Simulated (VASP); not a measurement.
# AlRu (Pm-3m) in VASP: elastic constants with PBEsol

Aim: the elastic constants of AlRu with PBEsol.

Everything below comes from runs of VASP 6.6.1. Logs are shortened: lines on timing, memory, paths and dates and some standing lists are left out, and cuts for length are marked.

## 1. The cell of the first run

It takes space group Pm-3m (No. 221, cubic). The conventional cell has a = 2.947 Å, b = 2.947 Å, c = 2.947 Å, α = 90.00°, β = 90.00°, γ = 90.00°. Al (site symmetry m-3m) has 8 Ru at 2.55 Å and 6 Al at 2.95 Å within 3.4 Å. Ru (site symmetry m-3m) has 8 Al at 2.55 Å and 6 Ru at 2.95 Å within 3.4 Å.

## 2. Elastic constants, PBEsol

Contents of INCAR:

```
SYSTEM = AlRu
PREC = Accurate ; ENCUT = 600
EDIFF = 1E-8 ; ISMEAR = -1
SIGMA = 0.08 ; LREAL = .False.
LASPH = .True. ; NELM = 80
ALGO = Normal ; ISIF = 3
LWAVE = .False. ; LCHARG = .False.
GGA = PS ; IBRION = 6
NFREE = 2 ; POTIM = 0.015
NSW = 1
```

Contents of KPOINTS:

```
regular mesh
0
Gamma
  16 16 16
  0 0 0
```

Contents of POSCAR:

```
AlRu
1.0
    2.9471805739      0.0000000000      0.0000000000
    0.0000000000      2.9471805739      0.0000000000
    0.0000000000      0.0000000000      2.9471805739
Al Ru
1 1
Direct
    0.0000000000      0.0000000000      0.0000000000
    0.5000000000      0.5000000000      0.5000000000
```

Potentials or basis: VASP PAW PBE potentials, release 64 (Al, Ru_pv).

Launch:

```bash
> cat potpaw_PBE.64/Al/POTCAR potpaw_PBE.64/Ru_pv/POTCAR > POTCAR
> mpirun -np 1 vasp_std > vasp.out
```

OUTCAR:

```text
SYSTEM = AlRu
   PREC = Accurate
   ENCUT = 600
   EDIFF = 1E-8
   ISMEAR = -1
   LREAL = .False.
   LASPH = .True.
   NELM = 80
   ISIF = 3
   GGA = PS
   IBRION = 6
   NFREE = 2
   POTIM = 0.015
   NSW = 1

 ion  position               nearest neighbor table
   1  0.000  0.000  0.000-   2 2.55   2 2.55   2 2.55   2 2.55   2 2.55   2 2.55   2 2.55   2 2.55

   2  0.500  0.500  0.500-   1 2.55   1 2.55   1 2.55   1 2.55   1 2.55   1 2.55   1 2.55   1 2.55

  LATTYP: Found a simple cubic cell.
 ALAT       =     2.9471805739

  Lattice vectors:

 A1 = (   2.9471805739,   0.0000000000,   0.0000000000)
 A2 = (   0.0000000000,   2.9471805739,   0.0000000000)
 A3 = (   0.0000000000,   0.0000000000,   2.9471805739)

Analysis of symmetry for initial positions (statically):
=====================================================================
 Subroutine PRICEL returns:
 Original cell was already a primitive cell.

 Routine SETGRP: Setting up the symmetry group for a
 simple cubic supercell.

 Subroutine GETGRP returns: Found 48 space group operations
 (whereof 48 operations were pure point group operations)
 out of a pool of 48 trial point group operations.

The static configuration has the point symmetry O_h .

Analysis of symmetry for dynamics (positions and initial velocities):
=====================================================================
 Subroutine PRICEL returns:
 Original cell was already a primitive cell.

 Routine SETGRP: Setting up the symmetry group for a
 simple cubic supercell.

 Subroutine GETGRP returns: Found 48 space group operations
 (whereof 48 operations were pure point group operations)
 out of a pool of 48 trial point group operations.

The dynamic configuration has the point symmetry O_h .

 Subroutine INISYM returns: Found 48 space group operations
 (whereof 48 operations are pure point group operations),
 and found     1 'primitive' translations

----------------------------------------------------------------------------------------

                                     Primitive cell

  volume of cell :      25.5988

  direct lattice vectors                    reciprocal lattice vectors
     2.947180574  0.000000000  0.000000000     0.339307340  0.000000000  0.000000000
     0.000000000  2.947180574  0.000000000     0.000000000  0.339307340  0.000000000
     0.000000000  0.000000000  2.947180574     0.000000000  0.000000000  0.339307340

  length of vectors
     2.947180574  2.947180574  2.947180574     0.339307340  0.339307340  0.339307340

  position of ions in fractional coordinates (direct lattice)
     0.000000000  0.000000000  0.000000000
     0.500000000  0.500000000  0.500000000

  ion indices of the primitive-cell ions
   primitive index   ion index
                 1           1
                 2           2

----------------------------------------------------------------------------------------

 KPOINTS: regular mesh

Automatic generation of k-mesh.
 Grid dimensions read from file:
 generate k-points for:   16   16   16

 Generating k-lattice:

  Cartesian coordinates                     Fractional coordinates (reciprocal lattice)
     0.021206709  0.000000000  0.000000000     0.062500000  0.000000000  0.000000000
     0.000000000  0.021206709  0.000000000     0.000000000  0.062500000  0.000000000
[... 108 lines left out ...]

------------------------ aborting loop because EDIFF is reached ----------------------------------------

  FORCE on cell =-STRESS in cart. coord.  units (eV):
  Direction    XX          YY          ZZ          XY          YZ          ZX
  --------------------------------------------------------------------------------------
  -------------------------------------------------------------------------------------
  Total        1.1320999      1.1320999      1.1320999      0.0000000     -0.0000000      0.0000000
  in kB       70.8557488     70.8557488     70.8557488      0.0000000     -0.0000000      0.0000000
  external PRESSURE =      70.8557488 kB  Pullay stress =       0.0000000 kB
[... 89 lines left out ...]
  FREE ENERGIE OF THE ION-ELECTRON SYSTEM (eV)
  ---------------------------------------------------
  free  energy   TOTEN  =       -15.4937808710 eV

  energy  without entropy=      -15.4619586825  energy(sigma->0) =      -15.47786978

[... ionic steps 4 to 14 ...]

--------------------------------------- Ionic step       15  -------------------------------------------

 number of electron      17.0000000 magnetization

------------------------ aborting loop because EDIFF is reached ----------------------------------------
[... 67 lines left out ...]
--------------------------------------- Ionic step       17  -------------------------------------------

 number of electron      16.9999999 magnetization

 Free energy of the ion-electron system (eV)
  ---------------------------------------------------
  ext. energy  EPLUGINS =         0.00000000
  ---------------------------------------------------
  free energy    TOTEN  =       -15.51679295 eV

  energy without entropy =      -15.48427221  energy(sigma->0) =      -15.50053258

 E-fermi :  11.2645     XC(G=0): -12.9196

 val. band max:       11.2588682793   @ k =   0.1250   0.4375   0.4375
 cond. band min:      11.2663316154   @ k =   0.3750   0.1250   0.0625
 fundamental gap:      0.0074633361
 Fermi energy:        11.2644923403

 k-point     1 :       0.0000    0.0000    0.0000
  band No.  band energies     occupation
      1     -30.4798      2.00000
      2     -30.4798      2.00000
      3     -30.4798      2.00000
      4       1.2932      2.00000
      5       7.3986      2.00000
      6       7.3988      2.00000
      7      11.4488      0.18159
      8      11.4491      0.18091
      9      11.4491      0.18091
     10      17.5365      0.00000
     11      17.5365      0.00000
     12      17.5367      0.00000
[... 331 lines left out ...]
 k-point    24 :       0.5000    0.1250    0.0000
  band No.  band energies     occupation
      1     -30.7245      2.00000
      2     -30.4938      2.00000
      3     -30.4552      2.00000
      4       5.4897      2.00000
      5       5.5977      2.00000
      6       8.4308      2.00000
      7       9.5224      2.00000
      8       9.6073      2.00000
      9      11.4107      0.27710
     10      13.6684      0.00000
     11      18.8963      0.00000
     12      21.0758      0.00000

 [... further k-points ...]
[... 5 lines left out ...]
  --------------------------------------------------------------------------------------
  -------------------------------------------------------------------------------------
  Total        1.1328528      1.1361449      1.1361449      0.0000000      0.0000000     -0.0000000
  in kB       70.9028746     71.1089207     71.1089207      0.0000000      0.0000000     -0.0000000
  external PRESSURE =      71.0402386 kB  Pullay stress =       0.0000000 kB
[... 17 lines left out ...]
  FREE ENERGIE OF THE ION-ELECTRON SYSTEM (eV)
  ---------------------------------------------------
  free  energy   TOTEN  =       -15.5167929546 eV

  energy  without entropy=      -15.4842722067  energy(sigma->0) =      -15.50053258

 INTERNAL STRAIN TENSORS FROM STRAINED CELLS
 ============================================

 INTERNAL STRAIN TENSOR FOR ION    1 for displacements in x,y,z  (eV/Angst):
          X           Y           Z          XY          YZ          ZX
  --------------------------------------------------------------------------------
  x     0.00000     0.00000     0.00000     0.00000     0.00000     0.00000
  y     0.00000     0.00000     0.00000     0.00000     0.00000     0.00000
  z     0.00000     0.00000     0.00000     0.00000     0.00000     0.00000

 INTERNAL STRAIN TENSORS FROM DISPLACED ATOMS
 ============================================

 INTERNAL STRAIN TENSOR FOR ION    1 for displacements in x,y,z  (eV/Angst):
          X           Y           Z          XY          YZ          ZX
  --------------------------------------------------------------------------------
  x     0.00000     0.00000     0.00000     0.00000     0.00000     0.00000
  y     0.00000     0.00000     0.00000     0.00000     0.00000     0.00000
  z     0.00000     0.00000     0.00000     0.00000     0.00000     0.00000

 INTERNAL STRAIN TENSOR FOR ION    2 for displacements in x,y,z  (eV/Angst):
          X           Y           Z          XY          YZ          ZX
  --------------------------------------------------------------------------------
  x     0.00000     0.00000     0.00000     0.00000     0.00000     0.00000
  y     0.00000     0.00000     0.00000     0.00000     0.00000     0.00000
  z     0.00000     0.00000     0.00000     0.00000     0.00000     0.00000

 Eigenvectors and eigenvalues of the dynamical matrix
 ----------------------------------------------------

   1 f  =   10.236046 THz    64.314974 2PiTHz  341.437743 cm-1    42.332866 meV
             X         Y         Z           dx          dy          dz
      0.000000  0.000000  0.000000    -0.888399   -0.000000   -0.000000
      1.473590  1.473590  1.473590     0.459072   -0.000000    0.000000
[... 21 lines left out ...]
   6 f/i=    0.000527 THz     0.003314 2PiTHz    0.017591 cm-1     0.002181 meV
             X         Y         Z           dx          dy          dz
      0.000000  0.000000  0.000000    -0.000000   -0.000000   -0.459072
      1.473590  1.473590  1.473590    -0.000000    0.000000   -0.888399

--------------------------------------------------------------------------------------------------------

 ELASTIC MODULI CONTR FROM IONIC RELAXATION (kBar)
 Direction    XX          YY          ZZ          XY          YZ          ZX
 --------------------------------------------------------------------------------
 XX           0.0000      0.0000      0.0000      0.0000      0.0000      0.0000
 YY           0.0000      0.0000      0.0000      0.0000      0.0000      0.0000
 ZZ           0.0000      0.0000      0.0000      0.0000      0.0000      0.0000
 XY           0.0000      0.0000      0.0000      0.0000      0.0000      0.0000
 YZ           0.0000      0.0000      0.0000      0.0000      0.0000      0.0000
 ZX           0.0000      0.0000      0.0000      0.0000      0.0000      0.0000
 --------------------------------------------------------------------------------

 TOTAL ELASTIC MODULI (kBar)
 Direction    XX          YY          ZZ          XY          YZ          ZX
 --------------------------------------------------------------------------------
 XX        3731.9627   1788.8359   1788.8359      0.0000      0.0000     -0.0000
 YY        1788.8359   3731.9627   1788.8359      0.0000      0.0000     -0.0000
 ZZ        1788.8359   1788.8359   3731.9627      0.0000      0.0000      0.0000
 XY           0.0000      0.0000      0.0000   1500.3236      0.0000      0.0000
 YZ           0.0000      0.0000      0.0000      0.0000   1500.3236      0.0000
 ZX          -0.0000     -0.0000      0.0000      0.0000      0.0000   1500.3236
 --------------------------------------------------------------------------------
```

It took 11 min on 1 thread of Intel Xeon 6975P-C (Granite Rapids), shared host; peak memory 0.82 GiB.

Results:

| Property | Result |
| --- | --- |
| Elastic constants C11, C12, C44 | 380, 186, 150 GPa |
| Voigt bulk modulus | 251 GPa |
| Highest phonon frequency at Γ, LO-TO splitting left out | 341 cm⁻¹ |

Phonon frequencies in cm⁻¹ (negative: imaginary):
```tsv
q point	frequencies
(0.000, 0.000, 0.000)	0 0 0 341 341 341
```

Elastic tensor in Voigt notation (GPa, in the Cartesian axes of the cell as first typed):
```
380 186 186   0   0   0
186 380 186   0   0   0
186 186 380   0   0   0
  0   0   0 150   0   0
  0   0   0   0 150   0
  0   0   0   0   0 150
```

Clamped-ion elastic tensor (GPa):
```
380 186 186   0   0   0
186 380 186   0   0   0
186 186 380   0   0   0
  0   0   0 150   0   0
  0   0   0   0 150   0
  0   0   0   0   0 150
```

Pressure term: the cell is under a pressure of 7.1 GPa, the mean of the first three numbers on the first "in kB" line of OUTCAR. With IBRION = 6, VASP's tables follow a convention in which the nine constants of the upper-left block (C11, C12, …, C33) lack the cell's pressure, while stability, moduli and sound speeds follow from the slopes of stress against strain, which include it. So 7.1 GPa was added to those nine, and the others, such as C44, are unchanged. That makes C11 380 GPa in place of 373, and the Voigt bulk modulus 251 GPa in place of 244. The table in the OUTCAR excerpt is as VASP printed it.

Caveat: the cell is under stress, which shifts elastic constants; the PAW data sets were made with another functional, which shifts forces and pressure a little.
